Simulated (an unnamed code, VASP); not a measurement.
**Two plane-wave programs on NbC2**

Contents of INCAR:

```
SYSTEM = NbC2
PREC     = Accurate       ! precision mode
ENCUT    = 600            ! plane-wave cutoff, eV
EDIFF    = 1E-6           ! SCF threshold, eV
ISMEAR   = 0              ! smearing method
SIGMA    = 0.1            ! smearing width, eV
LREAL    = .FALSE.        ! projectors in reciprocal space
LASPH    = .TRUE.         ! aspherical terms in the spheres
NELM     = 80             ! most SCF steps
ALGO     = Normal         ! electronic algorithm
ISIF     = 3              ! what is computed and relaxed
LWAVE    = .FALSE.        ! write WAVECAR
LCHARG   = .FALSE.        ! write CHGCAR
GGA      = PE             ! functional
IBRION   = 2              ! ionic algorithm
NSW      = 90             ! ionic steps
EDIFFG   = -0.04          ! ionic threshold
```

The input KPOINTS:

```
regular mesh
0
G
  6 6 4
  0 0 0
```

POSCAR

```
NbC2
1.0
    3.3499148748      0.0000000000      0.0000000000
    0.0000000000      3.3499148748      0.0000000000
    0.0000000000      0.0000000000      5.1113054865
Nb C
2 4
Direct
    0.0000000000      0.5000000000      0.7000000000
    0.5000000000      0.0000000000      0.3000000000
    0.0000000000      0.0000000000      0.0000000000
    0.5000000000      0.5000000000      0.0000000000
    0.0000000000      0.5000000000      0.2700000000
    0.5000000000      0.0000000000      0.7300000000
```

Input for the unnamed code:

```yaml
crystal:
  lattice:
    - [3.3499148748, 0.0, 0.0]
    - [0.0, 3.3499148748, 0.0]
    - [0.0, 0.0, 5.1113054865]
  atoms:
    - { symbol: Nb, position: [0.0, 0.5, 0.7] }
    - { symbol: Nb, position: [0.5, 0.0, 0.3] }
    - { symbol: C, position: [0.0, 0.0, 0.0] }
    - { symbol: C, position: [0.5, 0.5, 0.0] }
    - { symbol: C, position: [0.0, 0.5, 0.27] }
    - { symbol: C, position: [0.5, 0.0, 0.73] }
basis:
  ecutwfc: 420
kpoints:
  mp_grid: { grid: [6, 6, 4] }
hamiltonian:
  xc: pbe
scf:
  occupations: { method: gaussian, width: 0.1 }
  lower_state_search: "off"
output:
  forces: true
  stress: true
  eigenvalues: true
relax:
  adjacent_minimum: "off"
  f_tol: 0.04
  max_steps: 70
  cell: { stress_tol: 0.4 }
```

Alike in both runs: task relaxation of cell and atoms; functional PBE; k mesh 6 × 6 × 4; occupations gaussian, width 0.1 eV; no spin polarisation.

|  | VASP | unnamed code |
| --- | --- | --- |
| version | VASP 6.6.1 | unnamed code |
| potentials or method | VASP PAW PBE potentials, release 64 (Nb_sv, C) | scalar-relativistic, plane waves, PAW |
| plane-wave cutoff (eV) | 600 | 420 |
| valence electrons in the cell | 42 | 42 |

VASP gave:

- gap on the k mesh at the Fermi level, each at its own relaxed structure (eV): none
- relaxed volume (Å³/atom): 9.64
- relaxed length of the cell vector where the two differ most in proportion (Å): 6.529

Question: Which values does the unnamed code return?

Answer: gap on the k mesh at the Fermi level, each at its own relaxed structure (eV): none; relaxed volume (Å³/atom): 9.68; relaxed length of the cell vector where the two differ most in proportion (Å): 6.552.

A gap of «none» marks a metal or a gap that the smearing closes.

Cost of the runs:

- unnamed code: 33 s of wall time on 1 thread of an Arm Neoverse V1, started by `dft run input.yaml --threads 1 --pin off --max-ram 2560MiB --backend cpu --events-out ev --progress --plain --runs-dir out`.

Each time is that of a single run on a shared host, so it is rough. The unnamed code's time covers its whole relaxation, of 12 steps. The unnamed code was a development build.
